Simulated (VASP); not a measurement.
# In3Se in VASP: further runs

In3Se is run at these levels: PBEsol; tasks: single point.

Program: VASP 6.6.1. These are calculated values, not measurements. Logs are shortened: lines on timing, memory, paths and dates and some standing lists are left out, and cuts for length are marked.

### Step 1. The cell of the first run

The typed cell holds 4 atoms: a = 4.804 Å, b = 4.804 Å, c = 4.804 Å, α = 90.00°, β = 90.00°, γ = 90.00°.

### Step 2. Single point, PBEsol (atoms moved at random)

File INCAR:

```
SYSTEM = In3Se
PREC = Accurate
ENCUT = 520
EDIFF = 1E-6
ISMEAR = -1
SIGMA = 0.05
LREAL = .FALSE.
LASPH = .TRUE.
NELM = 80
ALGO = Normal
ISIF = 2
LWAVE = .FALSE.
LCHARG = .FALSE.
GGA = PS
NBANDS = 30
```

File KPOINTS:

```
regular mesh
0
G
  6 6 6
  0 0 0
```

File POSCAR:

```
In3Se
1.0
    4.8037580000      0.0000000000      0.0000000000
    0.0000000000      4.8037580000      0.0000000000
    0.0000000000      0.0000000000      4.8037580000
In Se
3 1
Direct
    0.4874060000      0.5087620000      0.0002680000
    0.5023970000     -0.0064660000      0.4978430000
   -0.0071820000      0.4972850000      0.4988730000
   -0.0012400000      0.0005620000      0.0007860000
```

Potentials or basis: VASP PAW PBE potentials, release 64 (In_d, Se).

On the command line:

```
cat potpaw_PBE.64/In_d/POTCAR potpaw_PBE.64/Se/POTCAR > POTCAR
mpirun -np 1 vasp_std > vasp.out
```

OUTCAR:

```text
SYSTEM = In3Se
   PREC = Accurate
   ENCUT = 520
   EDIFF = 1E-6
   ISMEAR = -1
   LREAL = .FALSE.
   LASPH = .TRUE.
   NELM = 80
   ISIF = 2
   GGA = PS

 ion  position               nearest neighbor table
   1  0.487  0.509  0.000-   4 3.33   2 3.34   2 3.35   3 3.37   3 3.38   4 3.39   4 3.41   3 3.41
                             3 3.42   2 3.44   2 3.46
   2  0.502  0.994  0.498-   1 3.34   3 3.35   1 3.35   4 3.37   3 3.38   4 3.39   4 3.40   3 3.42
                             1 3.44   3 3.44   1 3.46
   3  0.993  0.497  0.499-   2 3.35   1 3.37   2 3.38   4 3.38   1 3.38   4 3.39   4 3.40   1 3.41
                             2 3.42   1 3.42   2 3.44
   4  0.999  0.001  0.001-   1 3.33   2 3.37   3 3.38   1 3.39   3 3.39   2 3.39   2 3.40   3 3.40
                             1 3.41

  LATTYP: Found a simple cubic cell.
 ALAT       =     4.8037580000

  Lattice vectors:

 A1 = (   4.8037580000,   0.0000000000,   0.0000000000)
 A2 = (   0.0000000000,   4.8037580000,   0.0000000000)
 A3 = (   0.0000000000,   0.0000000000,   4.8037580000)

Analysis of symmetry for initial positions (statically):
=====================================================================
 Subroutine PRICEL returns:
 Original cell was already a primitive cell.

 Routine SETGRP: Setting up the symmetry group for a
 simple cubic supercell.

 Subroutine GETGRP returns: Found  1 space group operations
 (whereof  1 operations were pure point group operations)
 out of a pool of 48 trial point group operations.

The static configuration has the point symmetry C_1 .

Analysis of symmetry for dynamics (positions and initial velocities):
=====================================================================
 Subroutine PRICEL returns:
 Original cell was already a primitive cell.

 Routine SETGRP: Setting up the symmetry group for a
 simple cubic supercell.

 Subroutine GETGRP returns: Found  1 space group operations
 (whereof  1 operations were pure point group operations)
 out of a pool of 48 trial point group operations.

The dynamic configuration has the point symmetry C_1 .

 Subroutine INISYM returns: Found  1 space group operations
 (whereof  1 operations are pure point group operations),
 and found     1 'primitive' translations

----------------------------------------------------------------------------------------

                                     Primitive cell

  volume of cell :     110.8520

  direct lattice vectors                    reciprocal lattice vectors
     4.803758000  0.000000000  0.000000000     0.208170353  0.000000000  0.000000000
     0.000000000  4.803758000  0.000000000     0.000000000  0.208170353  0.000000000
     0.000000000  0.000000000  4.803758000     0.000000000  0.000000000  0.208170353

  length of vectors
     4.803758000  4.803758000  4.803758000     0.208170353  0.208170353  0.208170353

  position of ions in fractional coordinates (direct lattice)
     0.487406000  0.508762000  0.000268000
     0.502397000  0.993534000  0.497843000
     0.992818000  0.497285000  0.498873000
     0.998760000  0.000562000  0.000786000

  ion indices of the primitive-cell ions
   primitive index   ion index
                 1           1
                 2           2
                 3           3
                 4           4

----------------------------------------------------------------------------------------

 KPOINTS: regular mesh

Automatic generation of k-mesh.
 Grid dimensions read from file:
 generate k-points for:    6    6    6

 Generating k-lattice:

  Cartesian coordinates                     Fractional coordinates (reciprocal lattice)
     0.034695059  0.000000000  0.000000000     0.166666667  0.000000000  0.000000000
     0.000000000  0.034695059  0.000000000     0.000000000  0.166666667  0.000000000
     0.000000000  0.000000000  0.034695059     0.000000000  0.000000000  0.166666667

  Length of vectors
     0.034695059  0.034695059  0.034695059

  Shift w.r.t. Gamma in fractional coordinates (k-lattice)
     0.000000000  0.000000000  0.000000000

 Subroutine IBZKPT returns following result:
 ===========================================

 Found    112 irreducible k-points:

 Following reciprocal coordinates:
            Coordinates               Weight
  0.000000  0.000000  0.000000      1.000000
  0.166667  0.000000  0.000000      2.000000
  0.000000  0.166667  0.000000      2.000000
  0.000000  0.000000  0.166667      2.000000
  0.333333  0.000000  0.000000      2.000000
  0.000000  0.333333  0.000000      2.000000
[... 16 lines left out ...]
  0.000000 -0.333333  0.166667      2.000000
 -0.166667  0.000000  0.333333      2.000000
 [... further k-points ...]
   k-points           NKPTS =    112   k-points in BZ     NKDIM =    112   number of bands    NBANDS=     30
   number of dos      NEDOS =    301   number of ions     NIONS =      4
   total plane-waves  NPLWV =  46656
   dimension x,y,z NGX =    36 NGY =   36 NGZ =   36
   dimension x,y,z NGXF=    72 NGYF=   72 NGZF=   72
   ions per type =               3   1
   NGX,Y,Z   is equivalent  to a cutoff of  12.46, 12.46, 12.46 a.u.
   NGXF,Y,Z  is equivalent  to a cutoff of  24.92, 24.92, 24.92 a.u.
 SYSTEM =  In3Se
   PREC   = accura    normal or accurate (medium, high low for compatibility)
   ISTART =      0    job   : 0-new  1-cont  2-samecut
   ICHARG =      2    charge: 1-file 2-atom 10-const
   ISPIN  =      1    spin polarized calculation?
   LNONCOLLINEAR =      F non collinear calculations
   LSORBIT =      F    spin-orbit coupling
   LASPH  =      T    aspherical Exc in radial PAW
   ENCUT  =  520.0 eV  38.22 Ry    6.18 a.u.   8.93  8.93  8.93*2*pi/ulx,y,z
   NELM   =     80;   NELMIN=  2; NELMDL= -5     # of ELM steps
   EDIFF  = 0.1E-05   stopping-criterion for ELM
   LREAL  =      F    real-space projection
   EDIFFG = 0.1E-04   stopping-criterion for IOM
   NSW    =      0    number of steps for IOM
   IBRION =     -1    ionic relax: 0-MD 1-quasi-New 2-CG
   NFREE  =      0    steps in history (QN), initial steepest desc. (CG)
   ISIF   =      2    stress and relaxation
   ISYM   =      2    0-nonsym 1-usesym 2-fastsym
   POTIM  = 0.5000    time-step for ionic-motion
   TEBEG  =    0.0;   TEEND  =   0.0 temperature during run
   PSTRESS=    0.0 pullay stress
   NELECT =      45.0000    total number of electrons
   NUPDOWN=      -1.0000    fix difference up-down
   EMIN   =  10.00;   EMAX   =-10.00  energy-range for DOS
   EFERMI =   0.00;   METHOD = LEGACY
   ISMEAR =    -1;   SIGMA  =   0.05  broadening in eV -4-tet -1-fermi 0-gaus
   EFERMI_NEDOS =   21; number of points for ismear=-14 and -15
   IALGO  =     38    algorithm
   IMIX   =      4    mixing-type and parameters
     AMIX     =   0.40;   BMIX     =  1.00
     AMIX_MAG =   1.60;   BMIX_MAG =  1.00
  volume/ion in A,a.u.               =      27.71       187.02
  Fermi-wavevector in a.u.,A,eV,Ry     =   1.212173  2.290675 19.991897  1.469363
  Thomas-Fermi vector in A             =   2.347665
   LORBIT       =      0    0 simple, 1 ext, 2 COOP (PROOUT), +10 PAW based schemes
   GGA     = PS    functional components
   LHFCALC =     F    Hartree Fock is set to
   AEXX    =    0.0000 exact exchange contribution
   IVDW    =     0    specifies the selected vdW correction
   LEPSILON=     F    determine dielectric tensor
   LRPA    =     F    only Hartree local field effects (RPA)
 non-spin polarized calculation
  energy-cutoff  :      520.00
  volume of cell :      110.85
 maximum number of plane-waves:      3016
   NGX = 17   NGY = 17   NGZ = 17

 number of electron      45.0000009 magnetization

 Free energy of the ion-electron system (eV)
  ---------------------------------------------------
  ext. energy  EPLUGINS =         0.00000000
  ---------------------------------------------------
  free energy    TOTEN  =       -13.15623432 eV

  energy without entropy =      -13.14372951  energy(sigma->0) =      -13.14998191

 E-fermi :   5.8619     XC(G=0):  -9.8989

 val. band max:        5.6967523392   @ k =   0.0000   0.5000   0.0000
 cond. band min:       5.9057277517   @ k =  -0.1667   0.5000   0.0000
 fundamental gap:      0.2089754125
 Fermi energy:         5.8618587188

 k-point     1 :       0.0000    0.0000    0.0000
  band No.  band energies     occupation
      1      -8.8969      2.00000
      2      -8.8918      2.00000
      3      -8.8914      2.00000
      4      -8.8900      2.00000
      5      -8.7718      2.00000
      6      -8.7705      2.00000
[... 22 lines left out ...]
     29      11.0475      0.00000
     30      12.6023      0.00000

 k-point     2 :       0.1667    0.0000    0.0000
  band No.  band energies     occupation
      1      -8.8873      2.00000
      2      -8.8737      2.00000
      3      -8.8669      2.00000
      4      -8.8657      2.00000
      5      -8.7689      2.00000
      6      -8.7545      2.00000
[... 22 lines left out ...]
     29      11.7178      0.00000
     30      12.7400      0.00000

 k-point     3 :       0.0000    0.1667    0.0000
  band No.  band energies     occupation
      1      -8.8866      2.00000
      2      -8.8750      2.00000
      3      -8.8668      2.00000
      4      -8.8655      2.00000
      5      -8.7680      2.00000
      6      -8.7556      2.00000
[... 22 lines left out ...]
     29      11.7131      0.00000
     30      12.7531      0.00000

 k-point     4 :       0.0000    0.0000    0.1667
  band No.  band energies     occupation
      1      -8.8880      2.00000
      2      -8.8753      2.00000
      3      -8.8669      2.00000
      4      -8.8635      2.00000
      5      -8.7687      2.00000
      6      -8.7548      2.00000
[... 22 lines left out ...]
     29      11.7138      0.00000
     30      12.7229      0.00000

 k-point     5 :       0.3333    0.0000    0.0000
  band No.  band energies     occupation
      1      -8.8783      2.00000
      2      -8.8162      2.00000
      3      -8.7993      2.00000
      4      -8.7981      2.00000
      5      -8.7610      2.00000
      6      -8.7144      2.00000
[... 22 lines left out ...]
     29      11.6056      0.00000
     30      12.2101      0.00000
[... 526 lines left out ...]
     29      10.6307      0.00000
     30      11.2265      0.00000

 k-point    22 :       0.0000    0.1667    0.3333
  band No.  band energies     occupation
      1      -8.8578      2.00000
      2      -8.8209      2.00000
      3      -8.7924      2.00000
      4      -8.7784      2.00000
      5      -8.7511      2.00000
      6      -8.7043      2.00000
[... 22 lines left out ...]
     29      10.6311      0.00000
     30      11.2212      0.00000

 k-point    23 :       0.0000   -0.3333    0.1667
  band No.  band energies     occupation
      1      -8.8564      2.00000
      2      -8.8214      2.00000
      3      -8.7942      2.00000
      4      -8.7783      2.00000
      5      -8.7507      2.00000
      6      -8.7048      2.00000
[... 22 lines left out ...]
     29      10.6307      0.00000
     30      11.2214      0.00000

 k-point    24 :      -0.1667    0.0000    0.3333
  band No.  band energies     occupation
      1      -8.8579      2.00000
      2      -8.8202      2.00000
      3      -8.7948      2.00000
      4      -8.7774      2.00000
      5      -8.7507      2.00000
      6      -8.7042      2.00000
[... 22 lines left out ...]
     29      10.6266      0.00000
     30      11.2257      0.00000

 [... further k-points ...]

------------------------ aborting loop because EDIFF is reached ----------------------------------------

  FORCE on cell =-STRESS in cart. coord.  units (eV):
  Direction    XX          YY          ZZ          XY          YZ          ZX
  --------------------------------------------------------------------------------------
  -------------------------------------------------------------------------------------
  Total       -2.0392065     -2.0404588     -2.0320263     -0.0046487      0.0045646     -0.0010894
  in kB      -29.4732777    -29.4913769    -29.3694994     -0.0671891      0.0659735     -0.0157454
  external PRESSURE =     -29.4447180 kB  Pullay stress =       0.0000000 kB

 VOLUME and BASIS-vectors are now :
 -----------------------------------------------------------------------------
  energy-cutoff  :      520.00
  volume of cell :      110.85
      direct lattice vectors                 reciprocal lattice vectors
     4.803758000  0.000000000  0.000000000     0.208170353  0.000000000  0.000000000
     0.000000000  4.803758000  0.000000000     0.000000000  0.208170353  0.000000000
     0.000000000  0.000000000  4.803758000     0.000000000  0.000000000  0.208170353

 POSITION                                       TOTAL-FORCE (eV/Angst)
 -----------------------------------------------------------------------------------
      2.34138      2.44397      0.00129         0.000172     -0.057319     -0.020883
      2.41339      4.77270      2.39152        -0.021182      0.087579      0.011291
      4.76926      2.38884      2.39647         0.013598     -0.040550      0.009478
      4.79780      0.00270      0.00378         0.007412      0.010290      0.000114
 -----------------------------------------------------------------------------------
    total drift:                               -0.000750      0.000424      0.000716

  FREE ENERGIE OF THE ION-ELECTRON SYSTEM (eV)
  ---------------------------------------------------
  free  energy   TOTEN  =       -13.1562343184 eV

  energy  without entropy=      -13.1437295065  energy(sigma->0) =      -13.14998191
```

Wall time 5.4 min (1 thread of Intel Xeon 8259CL, shared host); peak memory 0.42 GiB.

Results:

| Item | Value |
| --- | --- |
| Free energy | -13.1562 eV |
| Pressure | -2.9 GPa |
| Largest force | 0.091 eV/Å |
| Band gap on the k mesh | zero (an odd number of electrons rules out a gap without spin polarisation) |

Forces on the atoms (eV/Å):
```
In   0.000 -0.057 -0.021
In  -0.021  0.088  0.011
In   0.014 -0.041  0.009
Se   0.007  0.010  0.000
```

Caveat: the cell differs from its parent crystal (atoms moved at random); the PAW data sets were made with another functional, which shifts forces and pressure a little; spin-orbit coupling is left out, which moves the levels of the heavy elements.

### Step 3. Single point, PBEsol (28.82 Å³/atom)

This run uses another cell than the first one, of 28.82 Å³/atom.

File INCAR:

```
SYSTEM = In3Se
PREC = Accurate
ENCUT = 520
EDIFF = 1E-7
ISMEAR = -1
SIGMA = 0.05
LREAL = .FALSE.
LASPH = .TRUE.
NELM = 100
ALGO = Normal
ISIF = 2
LWAVE = .FALSE.
LCHARG = .TRUE.
GGA = PS
LELF = .TRUE.
LVHAR = .TRUE.
NBANDS = 30
```

File KPOINTS:

```
Automatic mesh
0
G
  6 6 6
  0 0 0
```

File POSCAR:

```
In3Se
1.0
    4.8669725914      0.0000000000      0.0000000000
    0.0000000000      4.8669725914      0.0000000000
    0.0000000000      0.0000000000      4.8669725914
In Se
3 1
Direct
    0.5000000000      0.5000000000      0.0000000000
    0.5000000000      0.0000000000      0.5000000000
    0.0000000000      0.5000000000      0.5000000000
    0.0000000000      0.0000000000      0.0000000000
```

Potentials or basis: VASP PAW PBE potentials, release 64 (In_d, Se).

On the command line:

```
cat potpaw_PBE.64/In_d/POTCAR potpaw_PBE.64/Se/POTCAR > POTCAR
mpirun -np 1 vasp_std > vasp.out
```

Wall time 71 s (1 thread of AMD EPYC 7R13, shared host); peak memory 0.2 GiB.

Results (log left out):

```yaml
Free_energy: -13.0645 eV
Pressure: -3.9 GPa
Band_gap_on_the_k_mesh: zero (an odd number of electrons rules out a gap without spin polarisation)
```

Levels at points of the mesh, in eV from the Fermi level:
| k point | band 20 | band 21 | band 22 | band 23 | band 24 | band 25 |
| --- | --- | --- | --- | --- | --- | --- |
| (0.00, 0.00, 0.00) | -3.16 | -2.39 | -2.39 | 1.04 | 1.04 | 1.04 |
| (0.50, 0.00, 0.00) | -2.38 | -1.89 | -1.06 | -0.12 | -0.12 | 1.35 |
| (0.50, 0.50, 0.00) | -1.91 | -0.89 | -0.80 | -0.80 | 1.22 | 1.70 |
| (0.50, 0.50, 0.50) | -4.02 | -4.02 | -4.02 | -3.11 | 2.82 | 2.82 |

Caveat: the cell stands under tension; the PAW data sets were made with another functional, which shifts forces and pressure a little; spin-orbit coupling is left out, which moves the levels of the heavy elements.

### Step 4. Single point, PBEsol (atoms moved at random)

File INCAR:

```
ALGO = Normal
EDIFF = 1E-6
ENCUT = 520
GGA = PS
ISIF = 2
ISMEAR = -1
LASPH = True
LCHARG = False
LREAL = False
LWAVE = False
NBANDS = 30
NELM = 100
PREC = Accurate
SIGMA = 0.05
```

File KPOINTS:

```
k-points
0
Gamma
  6 6 6
```

File POSCAR:

```
In3Se
1.0
    4.8037580000      0.0000000000      0.0000000000
    0.0000000000      4.8037580000      0.0000000000
    0.0000000000      0.0000000000      4.8037580000
In Se
3 1
Direct
    0.4874060000      0.5087620000      0.0002680000
    0.5023970000     -0.0064660000      0.4978430000
   -0.0071820000      0.4972850000      0.4988730000
   -0.0012400000      0.0005620000      0.0007860000
```

On the command line:

```
cat potpaw_PBE.64/In_d/POTCAR potpaw_PBE.64/Se/POTCAR > POTCAR
mpirun -np 1 vasp_std > vasp.out
```

Run time: 5.6 min. Hardware: 1 thread of AMD EPYC 7R13, shared host; peak memory 0.39 GiB.

Results (log left out):

| Item | Value |
| --- | --- |
| Free energy | -13.1562 eV |
| Pressure | -2.9 GPa |
| Largest force | 0.091 eV/Å |
| Band gap on the k mesh | zero (an odd number of electrons rules out a gap without spin polarisation) |

Forces in eV/Å, atoms in the order of the input:
```
In   0.000 -0.057 -0.021
In  -0.021  0.088  0.011
In   0.014 -0.041  0.009
Se   0.007  0.010  0.000
```

Levels at points of the mesh, in eV from the Fermi level:
```
           k point  band 19  band 20  band 21  band 22  band 23  band 24  band 25  band 26
(0.00, 0.00, 0.00)    -3.32    -3.32    -2.31    -2.30     1.06     1.06     1.07     4.09
(0.50, 0.00, 0.00)    -2.50    -2.50    -1.76    -1.10    -0.18    -0.17     1.30     3.61
(0.00, 0.50, 0.00)    -2.50    -2.50    -1.77    -1.11    -0.18    -0.17     1.30     3.61
(0.00, 0.00, 0.50)    -2.50    -2.50    -1.77    -1.10    -0.18    -0.17     1.29     3.62
(0.50, 0.50, 0.00)    -5.71    -2.00    -0.95    -0.77    -0.76     1.31     1.58     1.69
(0.00, 0.50, 0.50)    -5.76    -2.01    -0.97    -0.76    -0.74     1.31     1.67     1.70
(0.50, 0.00, 0.50)    -5.76    -2.01    -0.96    -0.76    -0.75     1.30     1.65     1.70
(0.50, 0.50, 0.50)    -4.43    -4.23    -4.21    -4.15    -3.25     2.93     2.93     2.94
```

Caveat: the cell differs from its parent crystal (atoms moved at random); the PAW data sets were made with another functional, which shifts forces and pressure a little; spin-orbit coupling is left out, which moves the levels of the heavy elements.
